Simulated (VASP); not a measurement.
Input of a VASP 6.6.1 run:

The input INCAR:

```
SYSTEM = Ba2SeS
ALGO     = Normal         ! electronic algorithm
EDIFF    = 1E-6           ! SCF threshold, eV
ENCUT    = 500            ! plane-wave cutoff, eV
GGA      = PS             ! functional
GGA_COMPAT= .FALSE.      
ISIF     = 2              ! what is computed and relaxed
ISMEAR   = 1              ! smearing method
LASPH    = .TRUE.         ! aspherical terms in the spheres
LCHARG   = .TRUE.         ! write CHGCAR
LELF     = .TRUE.         ! ELF
LREAL    = .FALSE.        ! projectors in reciprocal space
LVHAR    = .TRUE.       
LWAVE    = .FALSE.        ! write WAVECAR
NBANDS   = 24             ! bands
NELM     = 120            ! most SCF steps
PREC     = Accurate       ! precision mode
SIGMA    = 0.2            ! smearing width, eV
```

KPOINTS

```
k-points
0
G
  4 4 4
  0 0 0
```

Contents of POSCAR:

```
Ba2SeS
1.0
    4.6244860788      0.0000000000      0.0000000000
    0.0000000000      4.6244860788      0.0000000000
    0.0000000000      0.0000000000      6.5412104349
S Ba Se
1 2 1
Direct
    0.0000000000      0.0000000000      0.0000000000
    0.0000000000      0.0000000000      0.5000000000
    0.5000000000      0.5000000000      0.0000000000
    0.5000000000      0.5000000000      0.5000000000
```

Potentials or basis: VASP PAW PBE potentials, release 64 (S, Ba_sv, Se).

Launch:

```bash
$ cat potpaw_PBE.64/S/POTCAR potpaw_PBE.64/Ba_sv/POTCAR potpaw_PBE.64/Se/POTCAR > POTCAR
$ mpirun -np 1 vasp_std > vasp.out
```

Q: What does it give for the band gap on the k mesh?

A: 1.90 eV.

Q: What does it give for the pressure?

A: -1.2 GPa.

Caveat: the PAW data sets were made with another functional, which shifts forces and pressure a little; spin-orbit coupling is left out, which moves the levels of the heavy elements. A k mesh can miss the band edges.

Time and hardware: the PBEsol single point behind this (4 atoms in its input) took 42 s on one MPI rank of Intel Xeon 8481C. The host was shared with other jobs.
